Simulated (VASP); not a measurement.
A run of VASP 6.6.1 is set up as follows.

INCAR

```
ALGO = Fast ; EDIFF = 1E-6
ENCUT = 520 ; GGA = PE
ISIF = 2 ; ISMEAR = 0
LASPH = T ; LCHARG = F
LREAL = F ; LWAVE = F
NBANDS = 12 ; NELM = 60
PREC = Accurate ; SIGMA = 0.15
```

The input KPOINTS:

```
k-points
0
Gamma
  24 24 24
```

Contents of POSCAR:

```
Cr
1.0
   -1.5573060000      1.5573060000      1.3842720000
    1.5573060000     -1.5573060000      1.3842720000
    1.5573060000      1.5573060000     -1.3842720000
Cr
1
Direct
    0.0000000000      0.0000000000      0.0000000000
```

Potentials or basis: VASP PAW PBE potentials, release 64 (Cr_pv).

Command:

```sh
$ cat potpaw_PBE.64/Cr_pv/POTCAR > POTCAR
$ mpirun -np 1 vasp_std > vasp.out
```

(1) What does it give for the pressure?

(2) Predict the band gap on the k mesh.

Answers

(1) -26.5 GPa.

(2) zero (band 6 reaches 10.91 eV, above the bottom of band 7 at 8.31 eV).

Caveat: the cell differs from its parent crystal (strain +0.080 along x and y, -0.040 along z); the run has no spin polarisation.

Timing: the PBE single point behind this took 65 s on one MPI rank of Intel Xeon Platinum 8559C (Emerald Rapids). The host was shared with other jobs, which can slow a run.
